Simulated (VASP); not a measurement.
Runs of VASP 6.6.1 on Os. The structure is that of space group Pm-3m (No. 221), or close to it. The cells are those of the table. This isn't the form of Os at room conditions, which is hcp.

| task | cell | gap on the mesh (eV) | pressure (GPa) |
| --- | --- | --- | --- |
| relaxation of cell and atoms | relaxed from a = 2.490 Å, 1 atom | none | 0.0 |
| single point | a = 2.526 Å, 1 atom | none | (a) |
| single point | a = 2.509 Å, 1 atom | none | 3.4 |
| single point | a = 2.517 Å, 1 atom | none | 0.2 |

Alike in all rows: level LDA; potentials or basis VASP PAW LDA potentials, release 64 (Os); no spin polarisation; k mesh 17 × 17 × 17; cutoff (eV) 600; smearing fermi-dirac 0.1 eV.

Q: Fill in the values left out.

A: (a) -2.8.

Caveats: spin-orbit coupling is left out, which moves the levels of the heavy elements; the cell stands under pressure (at least some runs).

A k mesh can miss the band edges, and the runs leave out spin-orbit coupling on Os.

A gap of «none» marks levels without a gap at the run's occupations.

Wall-clock times: LDA single point (3 runs), 18 to 34 s each; LDA cell relaxation, 58 s. They ran on one MPI rank of Intel Xeon (Emerald Rapids) or Intel Xeon 8481C. Launch command: `mpirun -np 1 vasp_std > vasp.out`. Each time covers all that its run computed. The hosts were shared with other jobs.
